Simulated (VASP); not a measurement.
# ZnSe (F-43m) in VASP: further runs

ZnSe is run at these levels: PBE; tasks: vibrations by perturbation theory, elastic constants.

All numbers are computed with VASP 6.6.1; they aren't measurements. Logs are shortened: lines on timing, memory, paths and dates and some standing lists are left out, and cuts for length are marked.

## Step 1: The cell of the first run

The structure is cubic, space group F-43m (No. 216). The conventional cell has a = 5.850 Å, b = 5.850 Å, c = 5.850 Å, α = 90.00°, β = 90.00°, γ = 90.00°. Zn (site symmetry -43m) has 4 Se at 2.53 Å within 3.3 Å. Within 3.3 Å of Se (site symmetry -43m) lie 4 Zn at 2.53 Å.

## Step 2: Vibrations by perturbation theory, PBE

Contents of INCAR:

```
SYSTEM = ZnSe
PREC = Accurate
ENCUT = 520
EDIFF = 1E-8
ISMEAR = 0
SIGMA = 0.01
LREAL = .FALSE.
LASPH = .TRUE.
NELM = 100
ALGO = Normal
ISIF = 2
LWAVE = .FALSE.
LCHARG = .FALSE.
GGA = PE
IBRION = 8
NSW = 1
LEPSILON = .TRUE.
```

Contents of KPOINTS:

```
Automatic mesh
0
G
  8 8 8
  0 0 0
```

Contents of POSCAR:

```
ZnSe
1.0
    0.0000000000      2.9250794176      2.9250794176
    2.9250794176      0.0000000000      2.9250794176
    2.9250794176      2.9250794176      0.0000000000
Zn Se
1 1
Direct
    0.0000000000      0.0000000000      0.0000000000
    0.7500000000      0.7500000000      0.7500000000
```

Potentials or basis: VASP PAW PBE potentials, release 64 (Zn, Se).

Launch:

```console
cat potpaw_PBE.64/Zn/POTCAR potpaw_PBE.64/Se/POTCAR > POTCAR
mpirun -np 1 vasp_std > vasp.out
```

OUTCAR:

```text
SYSTEM = ZnSe
   PREC = Accurate
   ENCUT = 520
   EDIFF = 1E-8
   ISMEAR = 0
   LREAL = .FALSE.
   LASPH = .TRUE.
   NELM = 100
   ISIF = 2
   GGA = PE
   IBRION = 8
   NSW = 1
   LEPSILON = .TRUE.

 ion  position               nearest neighbor table
   1  0.000  0.000  0.000-   2 2.53   2 2.53   2 2.53   2 2.53
   2  0.750  0.750  0.750-   1 2.53   1 2.53   1 2.53   1 2.53

  LATTYP: Found a face centered cubic cell.
 ALAT       =     5.8501588352

  Lattice vectors:

 A1 = (   0.0000000000,   2.9250794176,   2.9250794176)
 A2 = (   2.9250794176,   0.0000000000,   2.9250794176)
 A3 = (   2.9250794176,   2.9250794176,   0.0000000000)

Analysis of symmetry for initial positions (statically):
=====================================================================
 Subroutine PRICEL returns:
 Original cell was already a primitive cell.

 Routine SETGRP: Setting up the symmetry group for a
 face centered cubic supercell.

 Subroutine GETGRP returns: Found 24 space group operations
 (whereof 24 operations were pure point group operations)
 out of a pool of 48 trial point group operations.

The static configuration has the point symmetry T_d .

Analysis of symmetry for dynamics (positions and initial velocities):
=====================================================================
 Subroutine PRICEL returns:
 Original cell was already a primitive cell.

 Routine SETGRP: Setting up the symmetry group for a
 face centered cubic supercell.

 Subroutine GETGRP returns: Found 24 space group operations
 (whereof 24 operations were pure point group operations)
 out of a pool of 48 trial point group operations.

The dynamic configuration has the point symmetry T_d .

 Subroutine INISYM returns: Found 24 space group operations
 (whereof 24 operations are pure point group operations),
 and found     1 'primitive' translations

[... 616 lines left out ...]
     0.00000  2.69433  0.00745

 MACROSCOPIC STATIC DIELECTRIC TENSOR (including local field effects in DFT)
 ------------------------------------------------------
           8.877035     0.000000     0.000000
           0.000000     8.877035     0.000000
          -0.000000    -0.000000     8.877035
 ------------------------------------------------------

 PIEZOELECTRIC TENSOR (including local field effects)  for field in x, y, z        (e  Angst)
          XX          YY          ZZ          XY          YZ          ZX
  --------------------------------------------------------------------------------
  x     0.00000    -0.00000     0.00000     0.00000     2.41300     0.00000
  y     0.00000    -0.00000    -0.00000     0.00000     0.00000     2.41300
  z    -0.00000    -0.00000     0.00000     2.41300     0.00000     0.00000

 PIEZOELECTRIC TENSOR (including local field effects)  for field in x, y, z        (C/m^2)
          XX          YY          ZZ          XY          YZ          ZX
  --------------------------------------------------------------------------------
  x     0.00000    -0.00000     0.00000     0.00000     0.77237     0.00000
  y     0.00000    -0.00000    -0.00000     0.00000     0.00000     0.77237
  z    -0.00000    -0.00000     0.00000     0.77237     0.00000     0.00000

 BORN EFFECTIVE CHARGES (including local field effects) (in |e|, cummulative output)
 ---------------------------------------------------------------------------------
 ion    1
    1     2.24829    -0.00000    -0.00000
    2     0.00000     2.24829     0.00000
    3    -0.00000     0.00000     2.24829
 ion    2
    1    -2.24829     0.00000     0.00000
    2    -0.00000    -2.24829    -0.00000
    3     0.00000    -0.00000    -2.24829

 INTERNAL STRAIN TENSOR FOR ION    2 for displacements in x,y,z  (eV/Angst):
          X           Y           Z          XY          YZ          ZX
  --------------------------------------------------------------------------------
  x    -0.00000    -0.00000    -0.00000     0.00000     2.69433     0.00000
  y    -0.00000    -0.00000    -0.00000     0.00000     0.00000     2.69433
  z    -0.00000    -0.00000    -0.00000     2.69433     0.00000     0.00000

 SECOND DERIVATIVES (NOT SYMMETRIZED)
 ------------------------------------
               1X          1Y          1Z          2X          2Y          2Z
  1X    -4.075239    0.000000    0.000000    4.075239    0.000000    0.000000
  1Y     0.000000   -4.075239    0.000000    0.000000    4.075239    0.000000
  1Z     0.000000    0.000000   -4.075239    0.000000    0.000000    4.075239
  2X     4.064718    0.000000    0.000000   -4.064718    0.000000    0.000000
  2Y     0.000000    4.064718    0.000000    0.000000   -4.064718    0.000000
  2Z     0.000000    0.000000    4.064718    0.000000    0.000000   -4.064718

 Eigenvectors and eigenvalues of the dynamical matrix
 ----------------------------------------------------

   1 f  =    5.273785 THz    33.136167 2PiTHz  175.914526 cm-1    21.810612 meV
             X         Y         Z           dx          dy          dz
      0.000000  0.000000  0.000000     0.000000    0.740030    0.000000
      4.387619  4.387619  4.387619     0.000000   -0.672574    0.000000
[... 21 lines left out ...]
   6 f/i=    0.003393 THz     0.021317 2PiTHz    0.113167 cm-1     0.014031 meV
             X         Y         Z           dx          dy          dz
      0.000000  0.000000  0.000000     0.000000    0.000000   -0.672574
      4.387619  4.387619  4.387619     0.000000    0.000000   -0.740030

--------------------------------------------------------------------------------------------------------

 MACROSCOPIC STATIC DIELECTRIC TENSOR IONIC CONTRIBUTION
 ------------------------------------------------------
           4.489899     0.000000    -0.000000
           0.000000     4.489899     0.000000
          -0.000000     0.000000     4.489899
 ------------------------------------------------------

 ELASTIC MODULI CONTR FROM IONIC RELAXATION (kBar)
 Direction    XX          YY          ZZ          XY          YZ          ZX
 --------------------------------------------------------------------------------
 XX          -0.0000     -0.0000     -0.0000      0.0000      0.0000      0.0000
 YY          -0.0000     -0.0000     -0.0000      0.0000      0.0000      0.0000
 ZZ          -0.0000     -0.0000     -0.0000      0.0000      0.0000      0.0000
 XY           0.0000      0.0000      0.0000    -57.4523      0.0000      0.0000
 YZ           0.0000      0.0000      0.0000      0.0000    -57.4523      0.0000
 ZX           0.0000      0.0000      0.0000      0.0000      0.0000    -57.4523
 --------------------------------------------------------------------------------

 PIEZOELECTRIC TENSOR IONIC CONTR  for field in x, y, z        (C/m^2)
          XX          YY          ZZ          XY          YZ          ZX
  --------------------------------------------------------------------------------
  x     0.00000     0.00000     0.00000     0.00000    -0.47791     0.00000
  y     0.00000     0.00000     0.00000    -0.00000    -0.00000    -0.47791
  z     0.00000     0.00000     0.00000    -0.47791     0.00000    -0.00000
```

OSZICAR:

```text
N       E                     dE             d eps       ncg     rms          rms(c)
DAV:   1     0.860793175471E+02    0.86079E+02   -0.89629E+03   754   0.154E+03
[... 189 lines left out ...]
RMM:   6    -0.830206370142E-01    0.93882E-05   -0.19136E-07  4224   0.296E-03    0.115E-03
RMM:   7    -0.830197450871E-01    0.89193E-06   -0.19418E-08  4239   0.104E-03    0.188E-04
RMM:   8    -0.830219712442E-01   -0.22262E-05    0.16333E-08  4305   0.298E-04    0.555E-05
RMM:   9    -0.830218312072E-01    0.14004E-06    0.41705E-10  4120   0.160E-04    0.100E-05
RMM:  10    -0.830217531280E-01    0.78079E-07    0.79191E-09  4356   0.254E-05    0.718E-06
RMM:  11    -0.830217903831E-01   -0.37255E-07   -0.11515E-09  3963   0.129E-05    0.260E-06
RMM:  12    -0.830217968363E-01   -0.64532E-08    0.10916E-09  2973   0.328E-06    0.354E-07
 Linear response finished
```

stdout:

```text
POSCAR found type information on POSCAR ZnSe
 POSCAR found :  2 types and       2 ions
 scaLAPACK will be used
 LDA part: xc-table for (Slater+PW92), standard interpolation
 POSCAR, INCAR and KPOINTS ok, starting setup
 FFT: planning ... GRIDC
 FFT: planning ... GRID_SOFT
 FFT: planning ... GRID
 WAVECAR not read
 entering main loop
[... 24 lines left out ...]
 dielectric tensor                  component  3 :     1.406     1.201     8.877
 Linear response DOF=           2
 Linear response progress:
 first order change of Fermi-energy   0.23920E-01
 force on displaced ion       1 direction 1 :  -4.075   0.000   0.000
 Born effective charge ion    1 direction 1 :   2.220   0.000   0.000
 Linear response progress:
 first order change of Fermi-energy  -0.23626E-01
 force on displaced ion       2 direction 1 :  -4.065  -0.000  -0.000
 Born effective charge ion    2 direction 1 :  -2.275   0.000   0.000
 Born effective charges drift removed
 Linear response finished
```

Run time: 9 min. Hardware: 1 thread of AMD EPYC 7R13 (Zen 3), shared host; peak memory 0.3 GiB.

What came out:

| Item | Value |
| --- | --- |
| Electronic dielectric tensor (diagonal) | 8.88 |
| Born charges (mean of the diagonal) | Zn +2.25; Se -2.25 e |
| Highest phonon frequency at Γ, LO-TO splitting left out | 176 cm⁻¹ |

Phonon frequencies in cm⁻¹ (negative: imaginary):
| q point | frequencies |
| --- | --- |
| (0.000, 0.000, 0.000) | 0 0 0 176 176 176 |

Electronic dielectric tensor:
```
8.88 0.00 0.00
0.00 8.88 0.00
0.00 0.00 8.88
```

Born effective charge tensors (e):
atom 1, Zn
```
2.25 0.00 0.00
0.00 2.25 0.00
0.00 0.00 2.25
```
atom 2, Se
```
-2.25  0.00  0.00
 0.00 -2.25  0.00
 0.00  0.00 -2.25
```

Caveat: the cell wasn't relaxed at this level first, which shifts response properties.

## Step 3: Elastic constants, PBE

This run uses another cell than the first one, of 19.26 Å³/atom, 0.770 times its volume.

Contents of INCAR:

```
SYSTEM = ZnSe
PREC = Accurate ; ENCUT = 600
EDIFF = 1E-8 ; ISMEAR = 0
SIGMA = 0.01 ; LREAL = .FALSE.
LASPH = .TRUE. ; NELM = 100
ALGO = Normal ; ISIF = 3
LWAVE = .FALSE. ; LCHARG = .FALSE.
GGA = PE ; IBRION = 6
NFREE = 2 ; POTIM = 0.015
NSW = 1
```

Contents of KPOINTS:

```
regular mesh
0
G
  10 10 10
  0 0 0
```

Contents of POSCAR:

```
ZnSe
1.0
    0.0000000000      2.6805296698      2.6805296698
    2.6805296698      0.0000000000      2.6805296698
    2.6805296698      2.6805296698      0.0000000000
Zn Se
1 1
Direct
    0.0000000000      0.0000000000      0.0000000000
    0.7500000000      0.7500000000      0.7500000000
```

Potentials or basis: VASP PAW PBE potentials, release 64 (Zn, Se).

Launch:

```console
cat potpaw_PBE.64/Zn/POTCAR potpaw_PBE.64/Se/POTCAR > POTCAR
mpirun -np 1 vasp_std > vasp.out
```

It took 22 min on 1 thread of Intel Xeon Platinum 8488C (Sapphire Rapids), shared host; peak memory 0.43 GiB.

Results (log left out):

* Elastic constants C11, C12, C44: 148, 124, 34 GPa
* Voigt bulk modulus: 132 GPa
* Highest phonon frequency at Γ, LO-TO splitting left out: 272 cm⁻¹

Phonon frequencies in cm⁻¹ (negative: imaginary):
```csv
q point,frequencies
"(0.000, 0.000, 0.000)",0 0 0 272 272 272
```

Elastic tensor in Voigt notation (GPa, in the Cartesian axes of the cell as first typed):
```
148 124 124   0   0   0
124 148 124   0   0   0
124 124 148   0   0   0
  0   0   0  34   0   0
  0   0   0   0  34   0
  0   0   0   0   0  34
```

Clamped-ion elastic tensor (GPa):
```
148 124 124   0   0   0
124 148 124   0   0   0
124 124 148   0   0   0
  0   0   0 107   0   0
  0   0   0   0 107   0
  0   0   0   0   0 107
```

Pressure term: the cell is under a pressure of 18.4 GPa, the mean of the first three numbers on the first "in kB" line of OUTCAR. With IBRION = 6, VASP's tables follow a convention in which the nine constants of the upper-left block (C11, C12, …, C33) lack the cell's pressure, while stability, moduli and sound speeds follow from the slopes of stress against strain, which include it. So 18.4 GPa was added to those nine, and the others, such as C44, are unchanged. That makes C11 148 GPa in place of 129, and the Voigt bulk modulus 132 GPa in place of 113.

Caveat: the cell is under stress, which shifts elastic constants.
